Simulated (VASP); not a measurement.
Set up this calculation in VASP 6.6.1, as the native input.

```
Task                   : relaxation of cell and atoms
Functional             : PBEsol
Potentials or basis    : VASP PAW PBE potentials, release 64 (Hf_pv, Si)
Cutoff                 : 500 eV
k mesh                 : 15 × 15 × 15
Occupations            : fermi-dirac, width 0.1 eV
Spin                   : no spin polarisation
Target pressure        : 190 GPa
Dipole correction      : no
Further INCAR settings : ALGO = Normal; EDIFF = 1e-07; IBRION = 2; EDIFFG = -0.005; NSW = 32; ISIF = 3
```

The structure of HfSi (rocksalt type) lies in POSCAR:

```
HfSi
1.0
    0.0000000000      2.2016759297      2.2016759297
    2.2016759297      0.0000000000      2.2016759297
    2.2016759297      2.2016759297      0.0000000000
Hf Si
1 1
Direct
    0.0000000000      0.0000000000      0.0000000000
    0.5000000000      0.5000000000      0.5000000000
```

One way to write it, as run:

INCAR

```
PREC = Accurate
ENCUT = 500
EDIFF = 1E-7
ISMEAR = -1
SIGMA = 0.1
LREAL = F
LASPH = T
NELM = 120
ALGO = Normal
ISIF = 3
LWAVE = F
LCHARG = F
GGA = PS
IBRION = 2
NSW = 32
EDIFFG = -0.005
PSTRESS = 1900.0
GGA_COMPAT = F
NELMIN = 4
```

KPOINTS

```
Automatic mesh
0
Gamma
  15 15 15
```

Potentials or basis: VASP PAW PBE potentials, release 64 (Hf_pv, Si).

Run with:

```bash
$ cat potpaw_PBE.64/Hf_pv/POTCAR potpaw_PBE.64/Si/POTCAR > POTCAR
$ mpirun -np 1 vasp_std > vasp.out
```

It gave:

```yaml
Relaxed_volume: 10.77 Å³/atom
Relaxed_cell: a = 3.124 Å, b = 3.124 Å, c = 3.124 Å, α = 60.00°, β = 60.00°, γ = 60.00°
Space_group_after_relaxing_to_0.1_Å: Fm-3m (No. 225)
Energy_change_on_relaxing_the_run_minimises_the_enthalpy: -123.8 meV/atom
Ionic_steps: 4
Pressure_after_relaxing: 190.0 GPa
Band_gap_on_the_k_mesh: zero (bands 7 and 8 overlap by 3.21 eV)
```

Caveat: the cell is relaxed towards a set pressure, so the run minimises the enthalpy, not the energy; the PAW data sets were made with another functional, which shifts forces and pressure a little; spin-orbit coupling is left out, which moves the levels of the heavy elements.

It took 44 s on 1 thread of AMD EPYC 9R45 96-Core Processor (Zen 5), with other jobs on the host, peak memory 0.14 GiB.
